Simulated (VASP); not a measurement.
MgSe, 2 atoms in the cell. The structure is tetragonal, space group I-4m2 (No. 119). The conventional cell has a = 4.205 Å, b = 4.205 Å, c = 6.125 Å, α = 90.00°, β = 90.00°, γ = 90.00°. Mg (site symmetry -4m2) has 4 Se at 2.60 Å within 3.4 Å. Se (site symmetry -4m2) has 4 Mg at 2.60 Å within 3.4 Å.  This cell differs from its parent crystal: uniaxial z strain +3.0%.

* Program: VASP 6.6.1
* Task: single point
* Functional: r2SCAN
* Potentials or basis: VASP PAW PBE potentials, release 64 (Mg, Se)
* Cutoff: 660 eV
* k mesh: 8 × 8 × 8
* Occupations: gaussian, width 0.01 eV
* Spin: no spin polarisation
* Dipole correction: no
* Further INCAR settings: ALGO = Normal; EDIFF = 1e-06; NBANDS = 11

Potentials or basis: VASP PAW PBE potentials, release 64 (Mg, Se).

Command:

```console
$ cat potpaw_PBE.64/Mg/POTCAR potpaw_PBE.64/Se/POTCAR > POTCAR
$ cp INCAR.step1 INCAR
$ mpirun -np 1 vasp_std > vasp.out
$ cp INCAR.step2 INCAR
$ mpirun -np 1 vasp_std > vasp.out
```

Hardware: 1 thread of Intel(R) Xeon(R) 6975P-C (Granite Rapids), on a shared host.

Question: Estimate the wall time of this run.

Answer: Wall time 94 s on 1 thread of Intel(R) Xeon(R) 6975P-C (Granite Rapids), with other jobs on the host, peak memory 0.25 GiB. Counts: k points 59.
